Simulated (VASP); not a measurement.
Li3V3Sb2:

```
CELL_PARAMETERS angstrom
5.25240 0.00000 0.00000
-2.62620 4.54872 0.00000
-2.62620 1.51624 6.07893
ATOMIC_POSITIONS crystal
V 0.50000 0.50000 0.50000
V 0.08070 0.91930 0.24210
V 0.91930 0.08070 0.75790
Li 0.50000 0.00000 0.00000
Li 0.00000 0.50000 0.00000
Li 0.50000 0.50000 0.00000
Sb 0.24230 0.75770 0.72690
Sb 0.75770 0.24230 0.27310
```

```yaml
Program: VASP 6.6.1
Task: relaxation of cell and atoms
Functional: PBE
Potentials_or_basis: VASP PAW PBE potentials, release 64 (V_sv, Li_sv, Sb)
Cutoff: 750 eV
k_mesh: 5 × 5 × 5
Occupations: fermi-dirac, width 0.1 eV
Spin: no spin polarisation
```

At the start: pressure -4.8 GPa; volume 18.15 Å³/atom.

Q: Where does the relaxation end?

A: Over 18 steps the energy falls by 398.3 meV/atom and the volume is 15.60 Å³/atom (-14.1 %); space group R-3m (No. 166, to 0.1 Å) before and after.

Step by step:
| step | energy change (eV) | largest force (eV/Å) | pressure (GPa) | volume (Å³) |
| --- | --- | --- | --- | --- |
| 1 | 0.0000 | 5.3351 | -4.76 | 145.24 |
| 2 | -2.5737 | 1.8822 | -3.92 | 134.01 |
| 3 | -3.0224 | 0.6936 | -0.84 | 128.16 |
| 4 | -3.0266 | 0.7854 | -0.37 | 127.55 |
| 5 | -3.1086 | 0.2554 | -0.40 | 126.28 |
| 6 | -3.1095 | 0.2033 | -0.37 | 126.12 |
| 7 | -3.1197 | 0.2212 | 0.11 | 125.26 |
| 8 | -3.1349 | 0.2497 | 1.67 | 122.71 |
| 9 | -3.1390 | 0.2390 | 1.62 | 122.73 |
| 10 | -3.1504 | 0.2048 | 1.51 | 122.78 |
| 11 | -3.1684 | 0.1212 | 1.35 | 122.86 |
| 12 | -3.1768 | 0.1200 | 1.29 | 123.01 |
| 13 | -3.1789 | 0.0677 | 1.27 | 122.97 |
| 14 | -3.1847 | 0.0582 | 0.57 | 123.96 |
| 15 | -3.1862 | 0.0514 | 0.03 | 124.77 |
| 16 | -3.1862 | 0.0512 | 0.01 | 124.81 |
| 17 | -3.1864 | 0.0346 | 0.02 | 124.81 |
| 18 | -3.1866 | 0.0282 | 0.03 | 124.81 |

Final structure:
```yaml
crystal:
  lattice:
    - [4.84894, 0.00000, 0.00000]
    - [-2.42447, 4.19931, 0.00000]
    - [-2.42447, 1.39977, 6.12945]
  atoms:
    - { symbol: V, position: [0.50000, 0.50000, 0.50000] }
    - { symbol: V, position: [0.07050, 0.92950, 0.21150] }
    - { symbol: V, position: [0.92950, 0.07050, 0.78850] }
    - { symbol: Li, position: [0.50000, 0.00000, 0.00000] }
    - { symbol: Li, position: [0.00000, 0.50000, 0.00000] }
    - { symbol: Li, position: [0.50000, 0.50000, 0.00000] }
    - { symbol: Sb, position: [0.21713, 0.78287, 0.65139] }
    - { symbol: Sb, position: [0.78287, 0.21713, 0.34861] }
```

A run of the PBE cell relaxation behind this (8 atoms in its input) needed 29 min (wall time) on one MPI rank of Intel Xeon 6975P-C (Granite Rapids). Launch command: `mpirun -np 1 vasp_std > vasp.out`. The host was shared, so the time is rough.
